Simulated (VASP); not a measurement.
Here is a VASP 6.6.1 calculation.

The input INCAR:

```
SYSTEM = AlMoW3
  PREC = Accurate
  ENCUT = 500
  EDIFF = 1E-6
  ISMEAR = 0
  SIGMA = 0.2
  LREAL = .False.
  LASPH = .True.
  NELM = 120
  ALGO = Normal
  ISIF = 2
  LWAVE = .False.
  LCHARG = .True.
  GGA = PE
  LELF = .True.
  LVHAR = .True.
  NBANDS = 38
  GGA_COMPAT = .False.
```

File KPOINTS:

```
Automatic mesh
0
Gamma
  4 4 3
  0 0 0
```

File POSCAR:

```
AlMoW3
1.0
    4.4375754144      0.0000000000      0.0000000000
    0.0000000000      4.4375754144      0.0000000000
    0.0000000000      0.0000000000      5.2875397603
Al Mo W
1 1 3
Direct
    0.0000000000      0.0000000000      0.0659713476
    0.5000000000      0.5000000000      0.5070417404
    0.5000000000      0.0000000000      0.7849695845
    0.0000000000      0.5000000000      0.7849695845
    0.0000000000      0.0000000000      0.5470477230
```

Potentials or basis: VASP PAW PBE potentials, release 64 (Al, Mo_sv, W_sv).

The run is started by

```sh
$ cat potpaw_PBE.64/Al/POTCAR potpaw_PBE.64/Mo_sv/POTCAR potpaw_PBE.64/W_sv/POTCAR > POTCAR
$ mpirun -np 1 vasp_std > vasp.out
```

(1) What does it give for the pressure?

(2) What does it give for the band gap on the k mesh?

(3) Estimate the largest force.

## Answers

(1) 0.4 GPa.

(2) zero (an odd number of electrons rules out a gap without spin polarisation).

(3) 0.042 eV/Å.

Caveat: the k points lie up to 0.40 Å⁻¹ apart, too coarse for converged energies and pressures of a metal; spin-orbit coupling is left out, which moves the levels of the heavy elements.

Run time: the PBE single point behind this (5 atoms in its input) took 38 s of wall time on one MPI rank of Intel Xeon (Emerald Rapids). The host was shared with other jobs, which can slow a run.
